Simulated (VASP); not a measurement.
# MgS (I4/mmm) in VASP: a series of runs

The runs below take MgS through single point, with PBE.

Everything below comes from runs of VASP 6.6.1. Logs are shortened: lines on timing, memory, paths and dates and some standing lists are left out, and cuts for length are marked.

## Step 1: The cell of the first run

It takes space group I4/mmm (No. 139, tetragonal). Conventional cell: a = 3.569 Å, b = 3.569 Å, c = 5.359 Å, α = 90.00°, β = 90.00°, γ = 90.00°. Within 3.3 Å of Mg (site symmetry 4/mmm) lie 6 S at 2.52 to 2.68 Å. S (site symmetry 4/mmm) has 6 Mg at 2.52 to 2.68 Å within 3.3 Å.

## Step 2: Single point, PBE (strain -0.030 along x and y, +0.030 along z)

The input, INCAR:

```
SYSTEM = MgS
ALGO = Normal ; EDIFF = 1E-6
ENCUT = 600 ; GGA = PE
GGA_COMPAT = .False. ; ISIF = 2
ISMEAR = 0 ; LASPH = .True.
LCHARG = .False. ; LREAL = .False.
LWAVE = .False. ; NBANDS = 11
NELM = 120 ; PREC = Accurate
SIGMA = 0.05
```

The input, KPOINTS:

```
k-points
0
Gamma
  8 8 8
  0 0 0
```

The input, POSCAR:

```
MgS
1.0
    0.0000000000      2.5236005000      2.6796995000
    2.5236005000      0.0000000000      2.6796995000
    2.5236005000      2.5236005000      0.0000000000
Mg S
1 1
Direct
    0.0000000000      0.0000000000      0.0000000000
    0.5000000000      0.5000000000      0.5000000000
```

Potentials or basis: VASP PAW PBE potentials, release 64 (Mg, S).

Started as:

```bash
$ cat potpaw_PBE.64/Mg/POTCAR potpaw_PBE.64/S/POTCAR > POTCAR
$ mpirun -np 1 vasp_std > vasp.out
```

OUTCAR:

```text
SYSTEM = MgS
   EDIFF = 1E-6
   ENCUT = 600
   GGA = PE
   ISIF = 2
   ISMEAR = 0
   LASPH = .True.
   LREAL = .False.
   NELM = 120
   PREC = Accurate

 ion  position               nearest neighbor table
   1  0.000  0.000  0.000-   2 2.52   2 2.52   2 2.52   2 2.52   2 2.68   2 2.68
   2  0.500  0.500  0.500-   1 2.52   1 2.52   1 2.52   1 2.52   1 2.68   1 2.68

  LATTYP: Found a body centered tetragonal cell.
 ALAT       =     3.5689100531
 C/A-ratio  =     1.5016906899

  Lattice vectors:

 A1 = (  -2.5236005000,   0.0000000000,   2.6796995000)
 A2 = (   2.5236005000,   0.0000000000,   2.6796995000)
 A3 = (   0.0000000000,   2.5236005000,  -2.6796995000)

Analysis of symmetry for initial positions (statically):
=====================================================================
 Subroutine PRICEL returns:
 Original cell was already a primitive cell.

 Routine SETGRP: Setting up the symmetry group for a
 body centered tetragonal supercell.

 Subroutine GETGRP returns: Found 16 space group operations
 (whereof 16 operations were pure point group operations)
 out of a pool of 16 trial point group operations.

The static configuration has the point symmetry D_4h.

Analysis of symmetry for dynamics (positions and initial velocities):
=====================================================================
 Subroutine PRICEL returns:
 Original cell was already a primitive cell.

 Routine SETGRP: Setting up the symmetry group for a
 body centered tetragonal supercell.

 Subroutine GETGRP returns: Found 16 space group operations
 (whereof 16 operations were pure point group operations)
 out of a pool of 16 trial point group operations.

The dynamic configuration has the point symmetry D_4h.

 Subroutine INISYM returns: Found 16 space group operations
 (whereof 16 operations are pure point group operations),
 and found     1 'primitive' translations

----------------------------------------------------------------------------------------

                                     Primitive cell

  volume of cell :      34.1317

  direct lattice vectors                    reciprocal lattice vectors
     0.000000000  2.523600500  2.679699500    -0.198129617  0.198129617  0.186588086
     2.523600500  0.000000000  2.679699500     0.198129617 -0.198129617  0.186588086
     2.523600500  2.523600500  0.000000000     0.198129617  0.198129617 -0.186588086

  length of vectors
     3.680944022  3.680944022  3.568910053     0.336638981  0.336638981  0.336638981

  position of ions in fractional coordinates (direct lattice)
     0.000000000  0.000000000  0.000000000
[... 89 lines left out ...]
   NELECT =       8.0000    total number of electrons
   NUPDOWN=      -1.0000    fix difference up-down
   EMIN   =  10.00;   EMAX   =-10.00  energy-range for DOS
   EFERMI =   0.00;   METHOD = LEGACY
   ISMEAR =     0;   SIGMA  =   0.05  broadening in eV -4-tet -1-fermi 0-gaus
   EFERMI_NEDOS =   21; number of points for ismear=-14 and -15
   IALGO  =     38    algorithm
   IMIX   =      4    mixing-type and parameters
     AMIX     =   0.40;   BMIX     =  1.00
     AMIX_MAG =   1.60;   BMIX_MAG =  1.00
  volume/ion in A,a.u.               =      17.07       115.17
  Fermi-wavevector in a.u.,A,eV,Ry     =   1.009375  1.907442 13.862121  1.018837
  Thomas-Fermi vector in A             =   2.142299
   LORBIT       =      0    0 simple, 1 ext, 2 COOP (PROOUT), +10 PAW based schemes
   GGA     = PE    functional components
   LHFCALC =     F    Hartree Fock is set to
   AEXX    =    0.0000 exact exchange contribution
   IVDW    =     0    specifies the selected vdW correction
   LEPSILON=     F    determine dielectric tensor
   LRPA    =     F    only Hartree local field effects (RPA)
 non-spin polarized calculation
 Gauss-broadening in eV      SIGMA  =   0.05
  energy-cutoff  :      600.00
  volume of cell :       34.13
 maximum number of plane-waves:      1158
 NGX is ok and might be reduce to    30

 number of electron       8.0000001 magnetization

 Free energy of the ion-electron system (eV)
  ---------------------------------------------------
  ext. energy  EPLUGINS =         0.00000000
  ---------------------------------------------------
  free energy    TOTEN  =        -8.45715791 eV

  energy without entropy =       -8.45715791  energy(sigma->0) =       -8.45715791

 E-fermi :   4.4334     XC(G=0):  -9.8130

 val. band max:        4.1468668089   @ k =   0.0000   0.0000   0.0000
 cond. band min:       6.7675982369   @ k =   0.5000   0.0000   0.5000
 fundamental gap:      2.6207314279
 Fermi energy:         4.4334281155

 k-point     1 :       0.0000    0.0000    0.0000
  band No.  band energies     occupation
      1      -8.8511      2.00000
      2       3.9239      2.00000
      3       3.9239      2.00000
      4       4.1469      2.00000
      5       7.9633      0.00000
      6      11.5357      0.00000
      7      12.1743      0.00000
      8      12.1743      0.00000
      9      13.9525      0.00000
     10      14.8066      0.00000
     11      16.3865      0.00000
[... 309 lines left out ...]
 k-point    24 :       0.3750    0.0000    0.1250
  band No.  band energies     occupation
      1      -7.7735      2.00000
      2       0.0803      2.00000
      3       3.0787      2.00000
      4       3.1408      2.00000
      5       9.2731      0.00000
      6      10.8861      0.00000
      7      11.9734      0.00000
      8      12.3978      0.00000
      9      15.5807      0.00000
     10      17.0301      0.00000
     11      17.3061      0.00000

 [... further k-points ...]

------------------------ aborting loop because EDIFF is reached ----------------------------------------

  FORCE on cell =-STRESS in cart. coord.  units (eV):
  Direction    XX          YY          ZZ          XY          YZ          ZX
  --------------------------------------------------------------------------------------
  -------------------------------------------------------------------------------------
  Total        1.3725020      1.3725020     -0.1123449      0.0000000      0.0000000      0.0000000
  in kB       64.4267554     64.4267554     -5.2735954      0.0000000      0.0000000      0.0000000
  external PRESSURE =      41.1933051 kB  Pullay stress =       0.0000000 kB

 VOLUME and BASIS-vectors are now :
 -----------------------------------------------------------------------------
  energy-cutoff  :      600.00
  volume of cell :       34.13
      direct lattice vectors                 reciprocal lattice vectors
     0.000000000  2.523600500  2.679699500    -0.198129617  0.198129617  0.186588086
     2.523600500  0.000000000  2.679699500     0.198129617 -0.198129617  0.186588086
     2.523600500  2.523600500  0.000000000     0.198129617  0.198129617 -0.186588086

 POSITION                                       TOTAL-FORCE (eV/Angst)
 -----------------------------------------------------------------------------------
      0.00000      0.00000      0.00000         0.000000     -0.000000      0.000000
      2.52360      2.52360      2.67970        -0.000000      0.000000      0.000000
 -----------------------------------------------------------------------------------
    total drift:                               -0.000000     -0.000000      0.000000

  FREE ENERGIE OF THE ION-ELECTRON SYSTEM (eV)
  ---------------------------------------------------
  free  energy   TOTEN  =        -8.4571579100 eV

  energy  without entropy=       -8.4571579100  energy(sigma->0) =       -8.45715791
```

OSZICAR:

```text
N       E                     dE             d eps       ncg     rms          rms(c)
DAV:   1     0.272534660922E+02    0.27253E+02   -0.38044E+03  1314   0.668E+02
DAV:   2    -0.705624537686E+01   -0.34310E+02   -0.32480E+02  1684   0.107E+02
DAV:   3    -0.884442019668E+01   -0.17882E+01   -0.17835E+01  1624   0.262E+01
DAV:   4    -0.885680378279E+01   -0.12384E-01   -0.12382E-01  1568   0.257E+00
DAV:   5    -0.885690452256E+01   -0.10074E-03   -0.10074E-03  1621   0.236E-01    0.458E+00
DAV:   6    -0.849781597639E+01    0.35909E+00   -0.75439E-01  1469   0.348E+00    0.359E+00
DAV:   7    -0.845713085764E+01    0.40685E-01   -0.22158E-01  1561   0.206E+00    0.235E+00
DAV:   8    -0.845742438586E+01   -0.29353E-03   -0.14153E-02  1451   0.726E-01    0.103E+00
DAV:   9    -0.845714520775E+01    0.27918E-03   -0.80069E-04  1520   0.166E-01    0.340E-01
DAV:  10    -0.845716105348E+01   -0.15846E-04   -0.20937E-04  1523   0.677E-02    0.412E-02
DAV:  11    -0.845715784901E+01    0.32045E-05   -0.19316E-05  1520   0.197E-02    0.137E-02
DAV:  12    -0.845715791003E+01   -0.61020E-07   -0.77153E-07  1031   0.566E-03
   1 F= -.84571579E+01 E0= -.84571579E+01  d E =-.299140E-18
```

Run time: 20 s. Hardware: 1 thread of Intel Xeon Platinum 8375C at 2.90GHz (Ice Lake), shared host; peak memory 0.18 GiB.

What came out:

| Property | Result |
| --- | --- |
| Free energy | -8.4572 eV |
| Pressure | 4.1 GPa |
| Band gap on the k mesh | 2.62 eV (least direct gap 3.82 eV) |

Caveat: the cell differs from its parent crystal (strain -0.030 along x and y, +0.030 along z); the stress differs along the axes, from -1 to 6 GPa. A k mesh can miss the band edges.

## Step 3: Single point, PBE (strain -0.030 along x and y, +0.015 along z)

The input, INCAR:

```
PREC     = Accurate       # precision mode
ENCUT    = 600            # plane-wave cutoff, eV
EDIFF    = 1E-6           # SCF threshold, eV
ISMEAR   = 0              # smearing method
SIGMA    = 0.05           # smearing width, eV
LREAL    = F              # projectors in reciprocal space
LASPH    = T              # aspherical terms in the spheres
NELM     = 120            # most SCF steps
ALGO     = Normal         # electronic algorithm
ISIF     = 2              # what is computed and relaxed
LWAVE    = F              # write WAVECAR
LCHARG   = F              # write CHGCAR
GGA      = PE             # functional
NBANDS   = 11             # bands
GGA_COMPAT= F
```

The input, KPOINTS:

```
regular mesh
0
Gamma
  8 8 8
```

The input, POSCAR:

```
MgS
1.0
    0.0000000000      2.5236005000      2.6406747500
    2.5236005000      0.0000000000      2.6406747500
    2.5236005000      2.5236005000      0.0000000000
Mg S
1 1
Direct
    0.0000000000      0.0000000000      0.0000000000
    0.5000000000      0.5000000000      0.5000000000
```

Potentials or basis: VASP PAW PBE potentials, release 64 (Mg, S).

Started as:

```bash
$ cat potpaw_PBE.64/Mg/POTCAR potpaw_PBE.64/S/POTCAR > POTCAR
$ mpirun -np 1 vasp_std > vasp.out
```

It took 20 s on 1 thread of Intel Xeon Platinum 8375C at 2.90GHz (Ice Lake), shared host; peak memory 0.18 GiB.

It converged, with:

```yaml
Free_energy: -8.4559 eV
Pressure: 5.2 GPa
Band_gap_on_the_k_mesh: 2.69 eV (least direct gap 3.97 eV)
```

Stress tensor (GPa, compression positive):
```
7.14 0.00 0.00
0.00 7.14 0.00
0.00 0.00 1.36
```

Levels at points of the mesh, in eV from the valence-band top:
```tsv
k point	band 2	band 3	band 4	band 5	band 6	band 7
(0.00, 0.00, 0.00)	-0.18	-0.18	0.00	3.97	7.50	7.98
(0.50, 0.00, 0.00)	-5.19	-0.84	-0.69	4.47	6.66	7.11
(0.50, 0.50, 0.00)	-4.59	-1.76	-1.76	2.96	4.25	12.03
(0.50, 0.00, 0.50)	-4.53	-2.17	-1.77	2.69	4.10	12.49
```

Caveat: the cell differs from its parent crystal (strain -0.030 along x and y, +0.015 along z); the stress differs along the axes, from 1 to 7 GPa. A k mesh can miss the band edges.
